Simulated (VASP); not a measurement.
Input of a VASP 6.6.1 run:

Contents of POSCAR:

```
BaAlGeH
1.0
    2.1408880000      3.7424000000      0.0032540000
   -2.1561900000      3.7512350000      0.0060920000
   -0.0034070000      0.0064780000      5.1442510000
Ge Al Ba H
1 1 1 1
Direct
    0.9973600000      0.0040490000      0.0063040000
    0.6544610000      0.6606800000      0.5349040000
    0.3127660000      0.3421520000      0.4628150000
    0.6652540000      0.6614220000      0.8482340000
```

Contents of INCAR.step1:

```
PREC = Accurate
ENCUT = 450
ISMEAR = -1
SIGMA = 0.1
LREAL = F
LASPH = T
NELM = 120
NBANDS = 22
GGA = PE
ALGO = Normal
EDIFF = 1E-5
LWAVE = T
LCHARG = F
GGA_COMPAT = F
```

INCAR.step2

```
PREC = Accurate
ENCUT = 450
EDIFF = 1E-6
ISMEAR = -1
SIGMA = 0.1
LREAL = F
LASPH = T
NELM = 120
ALGO = Normal
ISIF = 2
LWAVE = F
LCHARG = F
METAGGA = R2SCAN
LMIXTAU = T
NBANDS = 22
ISTART = 1
GGA_COMPAT = F
```

File KPOINTS:

```
Automatic mesh
0
Gamma
  5 5 4
  0 0.5 0.5
```

Potentials or basis: VASP PAW PBE potentials, release 64 (Ge_d, Al, Ba_sv, H).

Command:

```sh
$ cat potpaw_PBE.64/Ge_d/POTCAR potpaw_PBE.64/Al/POTCAR potpaw_PBE.64/Ba_sv/POTCAR potpaw_PBE.64/H/POTCAR > POTCAR
$ cp INCAR.step1 INCAR
$ mpirun -np 1 vasp_std > vasp.out
$ cp INCAR.step2 INCAR
$ mpirun -np 1 vasp_std > vasp.out
```

What does it give for the band gap on the k mesh?

Zero (bands 14 and 15 overlap by 0.45 eV).

Estimate the pressure.

14.7 GPa.

Forces on the atoms (eV/Å):
```
Ge  -0.143  0.009 -0.718
Al  -0.634  0.023  0.786
Ba   0.634 -0.062 -0.838
H    0.143  0.030  0.770
```

Caveat: the stress differs along the axes, from -7 to 26 GPa; the PAW data sets were made with another functional, which shifts forces and pressure a little; spin-orbit coupling is left out, which moves the levels of the heavy elements.

Cost: the r2SCAN single point behind this (4 atoms in its input) needed 8.6 min of wall time on one MPI rank of Intel Xeon 8481C. The host was shared with other jobs.
